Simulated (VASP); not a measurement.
# TiO (P-6m2) in VASP: a series of runs

Runs on TiO. Level: PBEsol. Tasks: single point.

Everything below comes from runs of VASP 6.6.1. Logs are shortened: lines on timing, memory, paths and dates and some standing lists are left out, and cuts for length are marked.

## 1. The cell of the first run

The structure is hexagonal, space group P-6m2 (No. 187). The conventional cell has a = 3.031 Å, b = 3.031 Å, c = 3.238 Å, α = 90.00°, β = 90.00°, γ = 120.00°. Ti (site symmetry -6m2) has 6 O at 2.38 Å and 6 Ti at 3.03 Å within 3.1 Å. O (site symmetry -6m2) has 6 Ti at 2.38 Å and 6 O at 3.03 Å within 3.1 Å.

## 2. Single point, PBEsol

File INCAR:

```
SYSTEM = TiO
ALGO = Normal ; EDIFF = 1E-7
ENCUT = 520 ; GGA = PS
ISIF = 2 ; ISMEAR = 0
LASPH = .True. ; LCHARG = .False.
LREAL = .False. ; LWAVE = .False.
NBANDS = 16 ; NELM = 80
PREC = Accurate ; SIGMA = 0.1
```

File KPOINTS:

```
k-points
0
Gamma
  18 18 12
  0 0 0
```

File POSCAR:

```
TiO
1.0
    3.0309987015      0.0000000000      0.0000000000
   -1.5154993507      2.6249218743      0.0000000000
    0.0000000000      0.0000000000      3.2377000000
Ti O
1 1
Direct
    0.6666666667      0.3333333333      0.0000000000
    0.0000000000      0.0000000000      0.5000000000
```

Potentials or basis: VASP PAW PBE potentials, release 64 (Ti_sv, O).

Run with:

```
$ cat potpaw_PBE.64/Ti_sv/POTCAR potpaw_PBE.64/O/POTCAR > POTCAR
$ mpirun -np 1 vasp_std > vasp.out
```

OUTCAR:

```text
SYSTEM = TiO
   EDIFF = 1E-7
   ENCUT = 520
   GGA = PS
   ISIF = 2
   ISMEAR = 0
   LASPH = .True.
   LREAL = .False.
   NELM = 80
   PREC = Accurate

 ion  position               nearest neighbor table
   1  0.667  0.333  0.000-   2 2.38   2 2.38   2 2.38   2 2.38   2 2.38   2 2.38
   2  0.000  0.000  0.500-   1 2.38   1 2.38   1 2.38   1 2.38   1 2.38   1 2.38

  LATTYP: Found a hexagonal cell.
 ALAT       =     3.0309987015
 C/A-ratio  =     1.0681957727

  Lattice vectors:

 A1 = (   3.0309987015,   0.0000000000,   0.0000000000)
 A2 = (  -1.5154993507,   2.6249218743,   0.0000000000)
 A3 = (   0.0000000000,   0.0000000000,   3.2377000000)

Analysis of symmetry for initial positions (statically):
=====================================================================
 Subroutine PRICEL returns:
 Original cell was already a primitive cell.

 Routine SETGRP: Setting up the symmetry group for a
 hexagonal supercell.

 Subroutine GETGRP returns: Found 12 space group operations
 (whereof 12 operations were pure point group operations)
 out of a pool of 24 trial point group operations.

The static configuration has the point symmetry D_3h.

Analysis of symmetry for dynamics (positions and initial velocities):
=====================================================================
 Subroutine PRICEL returns:
 Original cell was already a primitive cell.

 Routine SETGRP: Setting up the symmetry group for a
 hexagonal supercell.

 Subroutine GETGRP returns: Found 12 space group operations
 (whereof 12 operations were pure point group operations)
 out of a pool of 24 trial point group operations.

The dynamic configuration has the point symmetry D_3h.

 Subroutine INISYM returns: Found 12 space group operations
 (whereof 12 operations are pure point group operations),
 and found     1 'primitive' translations

----------------------------------------------------------------------------------------

                                     Primitive cell

  volume of cell :      25.7596

  direct lattice vectors                    reciprocal lattice vectors
     3.030998702  0.000000000  0.000000000     0.329924259  0.190481860  0.000000000
    -1.515499351  2.624921874  0.000000000     0.000000000  0.380963719  0.000000000
     0.000000000  0.000000000  3.237700000     0.000000000  0.000000000  0.308861229

  length of vectors
     3.030998702  3.030998701  3.237700000     0.380963719  0.380963719  0.308861229

  position of ions in fractional coordinates (direct lattice)
     0.666666667  0.333333333  0.000000000
     0.000000000  0.000000000  0.500000000

  ion indices of the primitive-cell ions
   primitive index   ion index
                 1           1
                 2           2

----------------------------------------------------------------------------------------

 KPOINTS: k-points

Automatic generation of k-mesh.
 Grid dimensions read from file:
 generate k-points for:   18   18   12

 Generating k-lattice:

  Cartesian coordinates                     Fractional coordinates (reciprocal lattice)
     0.018329125  0.010582326  0.000000000     0.055555556  0.000000000  0.000000000
     0.000000000  0.021164651  0.000000000     0.000000000  0.055555556  0.000000000
     0.000000000  0.000000000  0.025738436     0.000000000  0.000000000  0.083333333

  Length of vectors
     0.021164651  0.021164651  0.025738436

  Shift w.r.t. Gamma in fractional coordinates (k-lattice)
     0.000000000  0.000000000  0.000000000

 Subroutine IBZKPT returns following result:
 ===========================================

 Found    259 irreducible k-points:

 Following reciprocal coordinates:
            Coordinates               Weight
  0.000000  0.000000  0.000000      1.000000
  0.055556  0.000000  0.000000      6.000000
  0.111111  0.000000  0.000000      6.000000
  0.166667  0.000000  0.000000      6.000000
  0.222222  0.000000  0.000000      6.000000
  0.277778  0.000000  0.000000      6.000000
[... 16 lines left out ...]
  0.333333  0.111111  0.000000     12.000000
  0.388889  0.111111  0.000000     12.000000
 [... further k-points ...]
   k-points           NKPTS =    259   k-points in BZ     NKDIM =    259   number of bands    NBANDS=     16
   number of dos      NEDOS =    301   number of ions     NIONS =      2
   total plane-waves  NPLWV =  13824
   dimension x,y,z NGX =    24 NGY =   24 NGZ =   24
   dimension x,y,z NGXF=    48 NGYF=   48 NGZF=   48
   ions per type =               1   1
   NGX,Y,Z   is equivalent  to a cutoff of  13.16, 13.16, 12.32 a.u.
   NGXF,Y,Z  is equivalent  to a cutoff of  26.33, 26.33, 24.65 a.u.
 SYSTEM =  TiO
   PREC   = accura    normal or accurate (medium, high low for compatibility)
   ISTART =      0    job   : 0-new  1-cont  2-samecut
   ICHARG =      2    charge: 1-file 2-atom 10-const
   ISPIN  =      1    spin polarized calculation?
   LNONCOLLINEAR =      F non collinear calculations
   LSORBIT =      F    spin-orbit coupling
[... 114 lines left out ...]
      6       2.0898      2.00000
[... 8 lines left out ...]
     15      19.2897      0.00000
     16      20.7229      0.00000

 k-point     6 :       0.2778    0.0000    0.0000
  band No.  band energies     occupation
      1     -50.3214      2.00000
      2     -26.7223      2.00000
      3     -26.6309      2.00000
      4     -26.4649      2.00000
      5     -11.6957      2.00000
      6       1.6165      2.00000
[... 8 lines left out ...]
     15      18.6101      0.00000
     16      20.5269      0.00000

 k-point     7 :       0.3333    0.0000    0.0000
  band No.  band energies     occupation
      1     -50.3133      2.00000
      2     -26.7142      2.00000
      3     -26.6891      2.00000
      4     -26.4781      2.00000
      5     -11.5689      2.00000
      6       1.2146      2.00000
[... 8 lines left out ...]
     15      17.7476      0.00000
     16      20.4958      0.00000

 k-point     8 :       0.3889    0.0000    0.0000
  band No.  band energies     occupation
      1     -50.3066      2.00000
      2     -26.7363      2.00000
      3     -26.7075      2.00000
      4     -26.4889      2.00000
      5     -11.4636      2.00000
      6       0.9096      2.00000
[... 8 lines left out ...]
     15      16.8766      0.00000
     16      20.5124      0.00000

 k-point     9 :       0.4444    0.0000    0.0000
  band No.  band energies     occupation
      1     -50.3023      2.00000
      2     -26.7669      2.00000
      3     -26.7032      2.00000
      4     -26.4959      2.00000
      5     -11.3939      2.00000
      6       0.7191      2.00000
[... 8 lines left out ...]
     15      16.1774      0.00000
     16      20.5332      0.00000
[... 172 lines left out ...]
 k-point    19 :       0.1111    0.1111    0.0000
  band No.  band energies     occupation
      1     -50.3346      2.00000
      2     -26.7354      2.00000
      3     -26.5320      2.00000
      4     -26.4473      2.00000
      5     -11.8952      2.00000
      6       2.3945      2.00000
[... 8 lines left out ...]
     15      19.5565      0.00000
     16      20.9478      0.00000

 k-point    20 :       0.1667    0.1111    0.0000
  band No.  band energies     occupation
      1     -50.3269      2.00000
      2     -26.7278      2.00000
      3     -26.5834      2.00000
      4     -26.4641      2.00000
      5     -11.7800      2.00000
      6       1.9785      2.00000
[... 8 lines left out ...]
     15      19.2309      0.00000
     16      20.5027      0.00000

 k-point    21 :       0.2222    0.1111    0.0000
  band No.  band energies     occupation
      1     -50.3188      2.00000
      2     -26.7196      2.00000
      3     -26.6373      2.00000
      4     -26.4822      2.00000
      5     -11.6553      2.00000
      6       1.5860      2.00000
[... 8 lines left out ...]
     15      18.6184      0.00000
     16      20.2413      0.00000

 k-point    22 :       0.2778    0.1111    0.0000
  band No.  band energies     occupation
      1     -50.3111      2.00000
      2     -26.7120      2.00000
      3     -26.6875      2.00000
      4     -26.4992      2.00000
      5     -11.5360      2.00000
      6       1.2503      2.00000
[... 8 lines left out ...]
     15      17.8222      0.00000
     16      20.0799      0.00000

 k-point    23 :       0.3333    0.1111    0.0000
  band No.  band energies     occupation
      1     -50.3049      2.00000
      2     -26.7281      2.00000
      3     -26.7058      2.00000
      4     -26.5132      2.00000
      5     -11.4371      2.00000
      6       0.9945      2.00000
[... 8 lines left out ...]
     15      16.9864      0.00000
     16      19.9547      0.00000

 k-point    24 :       0.3889    0.1111    0.0000
  band No.  band energies     occupation
      1     -50.3008      2.00000
      2     -26.7544      2.00000
      3     -26.7017      2.00000
      4     -26.5222      2.00000
      5     -11.3718      2.00000
      6       0.8346      2.00000
[... 8 lines left out ...]
     15      16.2827      0.00000
     16      19.8652      0.00000

 [... further k-points ...]

------------------------ aborting loop because EDIFF is reached ----------------------------------------

  FORCE on cell =-STRESS in cart. coord.  units (eV):
  Direction    XX          YY          ZZ          XY          YZ          ZX
  --------------------------------------------------------------------------------------
  -------------------------------------------------------------------------------------
  Total       -5.4016132     -5.4016132     -8.6223117     -0.0000000      0.0000000      0.0000000
  in kB     -335.9659955   -335.9659955   -536.2848928     -0.0000000      0.0000000      0.0000000
  external PRESSURE =    -402.7389613 kB  Pullay stress =       0.0000000 kB

 VOLUME and BASIS-vectors are now :
 -----------------------------------------------------------------------------
  energy-cutoff  :      520.00
  volume of cell :       25.76
      direct lattice vectors                 reciprocal lattice vectors
     3.030998702  0.000000000  0.000000000     0.329924259  0.190481860  0.000000000
    -1.515499351  2.624921874  0.000000000     0.000000000  0.380963719  0.000000000
     0.000000000  0.000000000  3.237700000     0.000000000  0.000000000  0.308861229

 POSITION                                       TOTAL-FORCE (eV/Angst)
 -----------------------------------------------------------------------------------
      1.51550      0.87497      0.00000         0.000000      0.000000      0.000000
      0.00000      0.00000      1.61885        -0.000000      0.000000      0.000000
 -----------------------------------------------------------------------------------
    total drift:                               -0.000000      0.000000      0.000000

  FREE ENERGIE OF THE ION-ELECTRON SYSTEM (eV)
  ---------------------------------------------------
  free  energy   TOTEN  =       -17.5523748518 eV

  energy  without entropy=      -17.5521362401  energy(sigma->0) =      -17.55225555
```

Wall time 37 s (1 thread of Intel Xeon 6975P-C (Granite Rapids), shared host); peak memory 0.22 GiB.

Results:

```
Free energy : -17.5524 eV
Pressure    : -40.3 GPa
```

Levels at points of the mesh, in eV from the Fermi level:
```
           k point  band 5  band 6  band 7  band 8  band 9  band 10  band 11  band 12  band 13  band 14
(0.00, 0.00, 0.00)  -19.57   -4.46   -3.83   -3.83   -2.37     0.53     1.00     1.00     1.44     1.44
(0.50, 0.00, 0.00)  -18.81   -6.78   -5.02   -3.85   -1.64     1.09     1.47     1.82     2.17     4.34
(0.00, 0.00, 0.50)  -19.06   -7.36   -3.60   -3.60    0.06     0.08     0.08     1.53     1.53     5.17
(0.50, 0.00, 0.50)  -18.78   -6.07   -6.01   -4.55   -0.80     0.94     1.87     2.14     2.36     6.01
```

Caveat: the cell stands under tension; the PAW data sets were made with another functional, which shifts forces and pressure a little; semilocal functionals often make such compounds metallic where correlation or magnetic order opens a gap, which also shifts bond lengths.

## 3. Single point, PBEsol

File INCAR:

```
PREC = Accurate ; ENCUT = 520
EDIFF = 1E-6 ; ISMEAR = 0
SIGMA = 0.1 ; LREAL = F
LASPH = T ; NELM = 80
ALGO = Normal ; ISIF = 2
LWAVE = F ; LCHARG = T
GGA = PS ; LELF = T
LVHAR = T ; NBANDS = 16
```

File KPOINTS:

```
regular mesh
0
Gamma
  18 18 14
```

POSCAR is that of step 2.

Potentials or basis: VASP PAW PBE potentials, release 64 (Ti_sv, O).

Run with:

```
$ cat potpaw_PBE.64/Ti_sv/POTCAR potpaw_PBE.64/O/POTCAR > POTCAR
$ mpirun -np 1 vasp_std > vasp.out
```

Wall time 38 s (1 thread of Intel Xeon 6975P-C (Granite Rapids), shared host); peak memory 0.23 GiB.

It converged, with:

* Free energy: -17.5524 eV
* Pressure: -40.3 GPa

Stress tensor (GPa, compression positive):
```
-33.60   0.00   0.00
  0.00 -33.60   0.00
  0.00   0.00 -53.63
```

Levels at points of the mesh, in eV from the Fermi level:
```tsv
k point	band 6	band 7	band 8	band 9	band 10	band 11	band 12	band 13
(0.00, 0.00, 0.00)	-4.46	-3.83	-3.83	-2.37	0.53	1.00	1.00	1.44
(0.50, 0.00, 0.00)	-6.78	-5.02	-3.85	-1.64	1.09	1.47	1.82	2.17
(0.00, 0.00, 0.50)	-7.36	-3.60	-3.60	0.06	0.08	0.08	1.53	1.53
(0.50, 0.00, 0.50)	-6.07	-6.01	-4.56	-0.80	0.94	1.87	2.14	2.36
```

Caveat: the cell stands under tension; the PAW data sets were made with another functional, which shifts forces and pressure a little; semilocal functionals often make such compounds metallic where correlation or magnetic order opens a gap, which also shifts bond lengths.

## 4. Single point, PBEsol

File INCAR:

```
SYSTEM = TiO
  PREC = Accurate
  ENCUT = 520
  EDIFF = 1E-6
  ISMEAR = 0
  SIGMA = 0.05
  LREAL = .False.
  LASPH = .True.
  NELM = 60
  ALGO = Normal
  ISIF = 2
  LWAVE = .False.
  LCHARG = .False.
  GGA = PS
  NBANDS = 16
```

File KPOINTS:

```
Automatic mesh
0
Gamma
  18 18 14
  0 0 0
```

POSCAR is that of step 3.

Run with:

```
$ cat potpaw_PBE.64/Ti_sv/POTCAR potpaw_PBE.64/O/POTCAR > POTCAR
$ mpirun -np 1 vasp_std > vasp.out
```

Run time: 37 s. Hardware: 1 thread of Intel Xeon 6975P-C (Granite Rapids), shared host; peak memory 0.23 GiB.

The run converged. Its results:

```yaml
Free_energy: -17.5523 eV
Pressure: -40.3 GPa
```

Stress tensor (GPa, compression positive):
```
-33.60   0.00   0.00
  0.00 -33.60   0.00
  0.00   0.00 -53.63
```

Levels at points of the mesh, in eV from the Fermi level:
```
           k point  band 5  band 6  band 7  band 8  band 9  band 10  band 11  band 12  band 13  band 14
(0.00, 0.00, 0.00)  -19.61   -4.50   -3.87   -3.87   -2.41     0.49     0.96     0.96     1.40     1.40
(0.50, 0.00, 0.00)  -18.85   -6.83   -5.06   -3.89   -1.68     1.05     1.43     1.78     2.13     4.30
(0.00, 0.00, 0.50)  -19.10   -7.40   -3.64   -3.64    0.02     0.04     0.04     1.49     1.49     5.13
(0.50, 0.00, 0.50)  -18.82   -6.11   -6.05   -4.60   -0.84     0.89     1.83     2.10     2.32     5.97
```

Caveat: the cell stands under tension; the PAW data sets were made with another functional, which shifts forces and pressure a little; semilocal functionals often make such compounds metallic where correlation or magnetic order opens a gap, which also shifts bond lengths.

## 5. Single point, PBEsol

File INCAR:

```
SYSTEM = TiO
ALGO     = Normal         ! electronic algorithm
EDIFF    = 1E-6           ! SCF threshold, eV
ENCUT    = 520            ! plane-wave cutoff, eV
GGA      = PS             ! functional
ISIF     = 2              ! what is computed and relaxed
ISMEAR   = 0              ! smearing method
LASPH    = .TRUE.         ! aspherical terms in the spheres
LCHARG   = .FALSE.        ! write CHGCAR
LREAL    = .FALSE.        ! projectors in reciprocal space
LWAVE    = .FALSE.        ! write WAVECAR
NBANDS   = 16             ! bands
NELM     = 100            ! most SCF steps
PREC     = Accurate       ! precision mode
SIGMA    = 0.3            ! smearing width, eV
```

File KPOINTS:

```
k-points
0
G
  18 18 14
  0 0 0
```

POSCAR is that of step 4.

Run with:

```
$ cat potpaw_PBE.64/Ti_sv/POTCAR potpaw_PBE.64/O/POTCAR > POTCAR
$ mpirun -np 1 vasp_std > vasp.out
```

Run time: 37 s. Hardware: 1 thread of Intel Xeon 6975P-C (Granite Rapids), shared host; peak memory 0.23 GiB.

Results (log left out):

```yaml
Free_energy: -17.5562 eV
Pressure: -40.2 GPa
```

Stress tensor (GPa, compression positive):
```
-33.53   0.00   0.00
  0.00 -33.53   0.00
  0.00   0.00 -53.48
```

Levels at points of the mesh, in eV from the Fermi level:
```tsv
k point	band 5	band 6	band 7	band 8	band 9	band 10	band 11	band 12	band 13	band 14
(0.00, 0.00, 0.00)	-19.51	-4.39	-3.76	-3.76	-2.30	0.60	1.07	1.07	1.51	1.51
(0.50, 0.00, 0.00)	-18.74	-6.72	-4.96	-3.78	-1.57	1.16	1.54	1.89	2.24	4.41
(0.00, 0.00, 0.50)	-19.00	-7.29	-3.53	-3.53	0.13	0.15	0.15	1.60	1.60	5.24
(0.50, 0.00, 0.50)	-18.71	-6.00	-5.94	-4.49	-0.74	1.00	1.94	2.21	2.43	6.07
```

Caveat: the cell stands under tension; so wide a smearing shifts energies and pressures; the PAW data sets were made with another functional, which shifts forces and pressure a little; semilocal functionals often make such compounds metallic where correlation or magnetic order opens a gap, which also shifts bond lengths.

## 6. Summary

| k mesh | smearing | pressure (GPa) |
| --- | --- | --- |
| 18 × 18 × 12 | gaussian 0.1 eV | -40.3 |
| 18 × 18 × 14 | gaussian 0.1 eV | -40.3 |
| 18 × 18 × 14 | gaussian 0.05 eV | -40.3 |
| 18 × 18 × 14 | gaussian 0.3 eV | -40.2 |

Alike in all rows: task single point; level PBEsol; potentials or basis VASP PAW PBE potentials, release 64 (Ti_sv, O); no spin polarisation; cell as given; cutoff (eV) 520.

Caveats: the cell stands under tension; the PAW data sets were made with another functional, which shifts forces and pressure a little; semilocal functionals often make such compounds metallic where correlation or magnetic order opens a gap, which also shifts bond lengths; so wide a smearing shifts energies and pressures (at least some runs).

Total energies depend on the potentials used, so only differences within one code and one set of settings carry meaning.
